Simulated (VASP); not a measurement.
# Na (Pmmn) in VASP: further runs

Runs on Na. Level: LDA. Tasks: single point.

Program: VASP 6.6.1. These are calculated values, not measurements. Logs are shortened: lines on timing, memory, paths and dates and some standing lists are left out, and cuts for length are marked.

### Step 1. The cell of the first run

The structure is orthorhombic, space group Pmmn (No. 59). The conventional cell has a = 3.621 Å, b = 5.084 Å, c = 3.621 Å, α = 90.00°, β = 90.00°, γ = 90.00°. Na (site symmetry mm2) has 12 Na at 3.43 to 3.82 Å within 4.5 Å.

### Step 2. Single point, LDA (atoms displaced along a vibrational mode)

File INCAR:

```
  PREC = Accurate
  ENCUT = 520
  EDIFF = 1E-6
  ISMEAR = 0
  SIGMA = 0.15
  LREAL = F
  LASPH = T
  NELM = 100
  ALGO = Fast
  ISIF = 2
  LWAVE = F
  LCHARG = F
  GGA = CA
  NBANDS = 14
```

File KPOINTS:

```
regular mesh
0
Gamma
  12 12 10
```

File POSCAR:

```
Na
1.0
    0.0000000000     -3.6205084948      0.0000000000
   -3.6205084948      0.0000000000      0.0000000000
    0.0000000000      0.0000000000     -5.0841636952
Na
2
Direct
    0.5000000000      0.5546055893      0.5000000000
    0.0000000000     -0.0546055893      0.0000000000
```

Potentials or basis: VASP PAW LDA potentials, release 64 (Na_pv).

The run is started by

```sh
$ cat potpaw_LDA.64/Na_pv/POTCAR > POTCAR
$ mpirun -np 1 vasp_std > vasp.out
```

OUTCAR:

```text
PREC = Accurate
   ENCUT = 520
   EDIFF = 1E-6
   ISMEAR = 0
   LREAL = F
   LASPH = T
   NELM = 100
   ISIF = 2
   GGA = CA

 ion  position               nearest neighbor table
   1  0.500  0.555  0.500-
   2  0.000  0.945  0.000-

  LATTYP: Found a simple tetragonal cell.
 ALAT       =     3.6205084948
 C/A-ratio  =     1.4042678542

  Lattice vectors:

 A1 = (   0.0000000000,  -3.6205084948,   0.0000000000)
 A2 = (  -3.6205084948,   0.0000000000,   0.0000000000)
 A3 = (   0.0000000000,   0.0000000000,  -5.0841636952)

Analysis of symmetry for initial positions (statically):
=====================================================================
 Subroutine PRICEL returns:
 Original cell was already a primitive cell.

 Routine SETGRP: Setting up the symmetry group for a
 simple tetragonal supercell.

 Subroutine GETGRP returns: Found  8 space group operations
 (whereof  4 operations were pure point group operations)
 out of a pool of 16 trial point group operations.

The static configuration has the point symmetry C_2v.
 The point group associated with its full space group is D_2h.

Analysis of symmetry for dynamics (positions and initial velocities):
=====================================================================
 Subroutine PRICEL returns:
 Original cell was already a primitive cell.

 Routine SETGRP: Setting up the symmetry group for a
 simple tetragonal supercell.

 Subroutine GETGRP returns: Found  8 space group operations
 (whereof  4 operations were pure point group operations)
 out of a pool of 16 trial point group operations.

The dynamic configuration has the point symmetry C_2v.
 The point group associated with its full space group is D_2h.

 Subroutine INISYM returns: Found  8 space group operations
 (whereof  4 operations are pure point group operations),
 and found     1 'primitive' translations

----------------------------------------------------------------------------------------

                                     Primitive cell

  volume of cell :      66.6436

  direct lattice vectors                    reciprocal lattice vectors
     0.000000000 -3.620508495  0.000000000     0.000000000 -0.276204296  0.000000000
    -3.620508495  0.000000000  0.000000000    -0.276204296  0.000000000  0.000000000
     0.000000000  0.000000000 -5.084163695     0.000000000  0.000000000 -0.196689182

  length of vectors
     3.620508495  3.620508495  5.084163695     0.276204296  0.276204296  0.196689182

  position of ions in fractional coordinates (direct lattice)
[... 91 lines left out ...]
   NUPDOWN=      -1.0000    fix difference up-down
   EMIN   =  10.00;   EMAX   =-10.00  energy-range for DOS
   EFERMI =   0.00;   METHOD = LEGACY
   ISMEAR =     0;   SIGMA  =   0.15  broadening in eV -4-tet -1-fermi 0-gaus
   EFERMI_NEDOS =   21; number of points for ismear=-14 and -15
   IALGO  =     68    algorithm
   IMIX   =      4    mixing-type and parameters
     AMIX     =   0.40;   BMIX     =  1.00
     AMIX_MAG =   1.60;   BMIX_MAG =  1.00
  volume/ion in A,a.u.               =      33.32       224.87
  Fermi-wavevector in a.u.,A,eV,Ry     =   0.973191  1.839064 12.886080  0.947100
  Thomas-Fermi vector in A             =   2.103550
   LORBIT       =      0    0 simple, 1 ext, 2 COOP (PROOUT), +10 PAW based schemes
   GGA     = CA    functional components
   LHFCALC =     F    Hartree Fock is set to
   AEXX    =    0.0000 exact exchange contribution
   IVDW    =     0    specifies the selected vdW correction
   LEPSILON=     F    determine dielectric tensor
   LRPA    =     F    only Hartree local field effects (RPA)
 non-spin polarized calculation
 RMM-DIIS sequential band-by-band and
 Gauss-broadening in eV      SIGMA  =   0.15
  energy-cutoff  :      520.00
  volume of cell :       66.64
 maximum number of plane-waves:      1844
   NGX = 13   NGY = 13   NGZ = 19

 number of electron      14.0000009 magnetization

 Free energy of the ion-electron system (eV)
  ---------------------------------------------------
  ext. energy  EPLUGINS =         0.00000000
  ---------------------------------------------------
  free energy    TOTEN  =        -2.88354973 eV

  energy without entropy =       -2.87303003  energy(sigma->0) =       -2.87828988

 E-fermi :   0.4721     XC(G=0):  -7.0313

 val. band max:        0.4638651962   @ k =  -0.3333   0.4167   0.2000
 cond. band min:       0.4726694766   @ k =  -0.0833   0.5000   0.3000
 fundamental gap:      0.0088042804
 Fermi energy:         0.4721477836

 k-point     1 :       0.0000    0.0000    0.0000
  band No.  band energies     occupation
      1     -24.4614      2.00000
      2     -24.4266      2.00000
      3     -24.4207      2.00000
      4     -24.4049      2.00000
      5     -24.4036      2.00000
      6     -24.4034      2.00000
      7      -3.0407      2.00000
      8       2.4076      0.00000
      9       2.9827      0.00000
     10       7.0595      0.00000
     11       8.0039      0.00000
     12       8.0362      0.00000
     13      10.0183      0.00000
     14      12.1158      0.00000
[... 377 lines left out ...]
      1     -24.4460      2.00000
      2     -24.4408      2.00000
      3     -24.4400      2.00000
      4     -24.4205      2.00000
      5     -24.4129      2.00000
      6     -24.4073      2.00000
      7      -0.1207      2.00000
      8      -0.0231      2.00000
      9       4.9358      0.00000
     10       5.1238      0.00000
     11       5.9671      0.00000
     12       5.9898      0.00000
     13       9.1099      0.00000
     14       9.3646      0.00000

 [... further k-points ...]

------------------------ aborting loop because EDIFF is reached ----------------------------------------

  FORCE on cell =-STRESS in cart. coord.  units (eV):
  Direction    XX          YY          ZZ          XY          YZ          ZX
  --------------------------------------------------------------------------------------
  -------------------------------------------------------------------------------------
  Total       -0.0801322      0.0731270      0.1151946      0.0000000      0.0000000      0.0000000
  in kB       -1.9264563      1.7580449      2.7693890      0.0000000      0.0000000      0.0000000
  external PRESSURE =       0.8669925 kB  Pullay stress =       0.0000000 kB

 VOLUME and BASIS-vectors are now :
 -----------------------------------------------------------------------------
  energy-cutoff  :      520.00
  volume of cell :       66.64
      direct lattice vectors                 reciprocal lattice vectors
     0.000000000 -3.620508495  0.000000000     0.000000000 -0.276204296  0.000000000
    -3.620508495  0.000000000  0.000000000    -0.276204296  0.000000000  0.000000000
     0.000000000  0.000000000 -5.084163695     0.000000000  0.000000000 -0.196689182

 POSITION                                       TOTAL-FORCE (eV/Angst)
 -----------------------------------------------------------------------------------
     -2.00795     -1.81025     -2.54208         0.157613      0.000000      0.000000
     -3.42281      0.00000      0.00000        -0.157613      0.000000      0.000000
 -----------------------------------------------------------------------------------
    total drift:                               -0.000000     -0.000000     -0.000000

  FREE ENERGIE OF THE ION-ELECTRON SYSTEM (eV)
  ---------------------------------------------------
  free  energy   TOTEN  =        -2.8835497348 eV

  energy  without entropy=       -2.8730300328  energy(sigma->0) =       -2.87828988
```

OSZICAR:

```text
N       E                     dE             d eps       ncg     rms          rms(c)
DAV:   1     0.944643020863E+02    0.94464E+02   -0.68667E+03  8232   0.104E+03
DAV:   2     0.683623721747E+00   -0.93781E+02   -0.92600E+02  8556   0.277E+02
DAV:   3    -0.284036598958E+01   -0.35240E+01   -0.35202E+01 10578   0.598E+01
DAV:   4    -0.288720545353E+01   -0.46839E-01   -0.46838E-01  8964   0.732E+00
DAV:   5    -0.288826126208E+01   -0.10558E-02   -0.10558E-02 10446   0.111E+00    0.294E-01
RMM:   6    -0.288530165053E+01    0.29596E-02   -0.12202E-03 10466   0.406E-01    0.190E-01
RMM:   7    -0.288354330099E+01    0.17583E-02   -0.16469E-03 10601   0.391E-01    0.314E-02
RMM:   8    -0.288353546999E+01    0.78310E-05   -0.45908E-04 10327   0.367E-01    0.650E-03
RMM:   9    -0.288354635523E+01   -0.10885E-04   -0.11959E-04 12104   0.125E-01    0.560E-03
RMM:  10    -0.288354922798E+01   -0.28727E-05   -0.36498E-05 10901   0.104E-01    0.400E-03
RMM:  11    -0.288354922347E+01    0.45061E-08   -0.13144E-05 10371   0.447E-02    0.610E-04
RMM:  12    -0.288354973483E+01   -0.51136E-06   -0.51678E-06  6810   0.302E-02
   1 F= -.28835497E+01 E0= -.28782899E+01  d E =-.105197E-01
```

stdout:

```text
POSCAR found type information on POSCAR Na
 POSCAR found :  1 types and       2 ions
 scaLAPACK will be used
 LDA part: xc-table for (Slater(with rela. corr.)+CA(PZ))
 , standard interpolation
 POSCAR, INCAR and KPOINTS ok, starting setup
 FFT: planning ... GRIDC
 FFT: planning ... GRID_SOFT
 FFT: planning ... GRID
 WAVECAR not read
 entering main loop
```

Wall time 94 s (1 thread of Intel Xeon 6975P-C (Granite Rapids), shared host); peak memory 0.3 GiB.

Results:

- Free energy: -2.8835 eV
- Pressure: 0.1 GPa
- Largest force: 0.158 eV/Å
- Band gap on the k mesh: zero (bands 7 and 8 overlap by 5.10 eV)

Forces on the atoms (eV/Å):
```
Na   0.158  0.000  0.000
Na  -0.158  0.000  0.000
```

Stress tensor (GPa, compression positive):
```
-0.19  0.00  0.00
 0.00  0.18  0.00
 0.00  0.00  0.28
```

Caveat: the cell differs from its parent crystal (atoms displaced along a vibrational mode).

### Step 3. Single point, LDA (atoms displaced along a vibrational mode)

File INCAR:

```
  PREC = Accurate
  ENCUT = 520
  EDIFF = 1E-6
  ISMEAR = 0
  SIGMA = 0.15
  LREAL = False
  LASPH = True
  NELM = 80
  ALGO = Fast
  ISIF = 2
  LWAVE = False
  LCHARG = True
  LELF = True
  LVHAR = True
  NBANDS = 14
```

KPOINTS is that of step 2.

File POSCAR:

```
Na
1.0
    0.0000000000     -3.6205084948      0.0000000000
   -3.6205084948      0.0000000000      0.0000000000
    0.0000000000      0.0000000000     -5.0841636952
Na
2
Direct
    0.5000000000      0.6637891475      0.5000000000
    0.0000000000     -0.1637891475      0.0000000000
```

Potentials or basis: VASP PAW LDA potentials, release 64 (Na_pv).

The run is started by

```sh
$ cat potpaw_LDA.64/Na_pv/POTCAR > POTCAR
$ mpirun -np 1 vasp_std > vasp.out
```

It took 95 s on 1 thread of Intel Xeon 6975P-C (Granite Rapids), shared host; peak memory 0.3 GiB.

Results (log left out):

- Free energy: -2.7041 eV
- Pressure: 0.7 GPa
- Largest force: 0.225 eV/Å
- Band gap on the k mesh: zero (bands 7 and 8 overlap by 4.94 eV)

Forces on the atoms (eV/Å):
```
Na   0.225  0.000  0.000
Na  -0.225  0.000  0.000
```

Stress tensor (GPa, compression positive):
```
-1.33  0.00  0.00
 0.00  1.17  0.00
 0.00  0.00  2.28
```

Levels at points of the mesh, in eV from the Fermi level:
```
           k point  band 4  band 5  band 6  band 7  band 8  band 9  band 10  band 11
(0.00, 0.00, 0.00)  -24.98  -24.98  -24.98   -3.52    1.91    2.53     6.94     7.33
(0.50, 0.00, 0.00)  -25.03  -24.98  -24.98   -0.63   -0.63    4.42     4.42     5.48
(0.00, 0.50, 0.00)  -25.01  -24.98  -24.98   -0.75   -0.49    4.26     4.68     5.31
(0.50, 0.50, 0.00)  -25.03  -25.00  -25.00    1.97    1.97    2.28     2.28     6.55
(0.00, 0.00, 0.50)  -25.00  -24.98  -24.98   -2.02   -2.02    7.83     7.83     8.49
(0.50, 0.00, 0.50)  -24.98  -24.98  -24.98    0.56    0.56    1.07     1.07    10.15
(0.00, 0.50, 0.50)  -25.00  -25.00  -25.00    0.67    0.67    0.93     0.93    10.35
(0.50, 0.50, 0.50)  -25.01  -24.98  -24.98    2.91    2.91    3.44     3.44     3.45
```

Caveat: the cell differs from its parent crystal (atoms displaced along a vibrational mode).

### Step 4. Single point, LDA (atoms displaced along a vibrational mode)

INCAR, as its differences from that of step 3:

```diff
@@ -12,2 +12,3 @@
   LCHARG = True
+  GGA = CA
   LELF = True
```

File KPOINTS:

```
Automatic mesh
0
Gamma
  12 12 10
```

File POSCAR:

```
Na
1.0
    0.0000000000     -3.6205084948      0.0000000000
   -3.6205084948      0.0000000000      0.0000000000
    0.0000000000      0.0000000000     -5.0841636952
Na
2
Direct
    0.5000000000      0.6091835582      0.5000000000
    0.0000000000     -0.1091835582      0.0000000000
```

The run is started by

```sh
$ cat potpaw_LDA.64/Na_pv/POTCAR > POTCAR
$ mpirun -np 1 vasp_std > vasp.out
```

Run time: 83 s. Hardware: 1 thread of Intel Xeon 6975P-C (Granite Rapids), shared host; peak memory 0.3 GiB.

Results (log left out):

```
Free energy            : -2.8009 eV
Pressure               : 0.4 GPa
Largest force          : 0.247 eV/Å
Band gap on the k mesh : zero (bands 7 and 8 overlap by 5.01 eV)
```

Forces on the atoms (eV/Å):
```
Na   0.247  0.000  0.000
Na  -0.247  0.000  0.000
```

Stress tensor (GPa, compression positive):
```
-0.72  0.00  0.00
 0.00  0.62  0.00
 0.00  0.00  1.18
```

Levels at points of the mesh, in eV from the Fermi level:
```
           k point  band 5  band 6  band 7  band 8  band 9  band 10
(0.00, 0.00, 0.00)  -24.92  -24.92   -3.51    1.92    2.52     6.71
(0.50, 0.00, 0.00)  -24.93  -24.93   -0.62   -0.62    4.45     4.45
(0.00, 0.50, 0.00)  -24.92  -24.92   -0.72   -0.53    4.32     4.64
(0.50, 0.50, 0.00)  -24.94  -24.94    1.91    1.91    2.36     2.36
(0.00, 0.00, 0.50)  -24.93  -24.93   -2.02   -2.02    7.83     7.83
(0.50, 0.00, 0.50)  -24.93  -24.93    0.57    0.57    1.05     1.05
(0.00, 0.50, 0.50)  -24.94  -24.94    0.63    0.63    0.98     0.98
(0.50, 0.50, 0.50)  -24.93  -24.93    2.98    2.98    3.29     3.29
```

Caveat: the cell differs from its parent crystal (atoms displaced along a vibrational mode).

### Step 5. Overview

```tsv
cell	gap on the mesh (eV)	pressure (GPa)	largest force (eV/Å)
as given, atomic positions A	none	0.1	0.16
as given, atomic positions B	none	0.7	0.23
as given, atomic positions C	none	0.4	0.25
```

Alike in all rows: task single point; level LDA; potentials or basis VASP PAW LDA potentials, release 64 (Na_pv); no spin polarisation; k mesh 12 × 12 × 10; cutoff (eV) 520; smearing gaussian 0.15 eV.

Absolute energies hang on the potentials; compare differences alone.
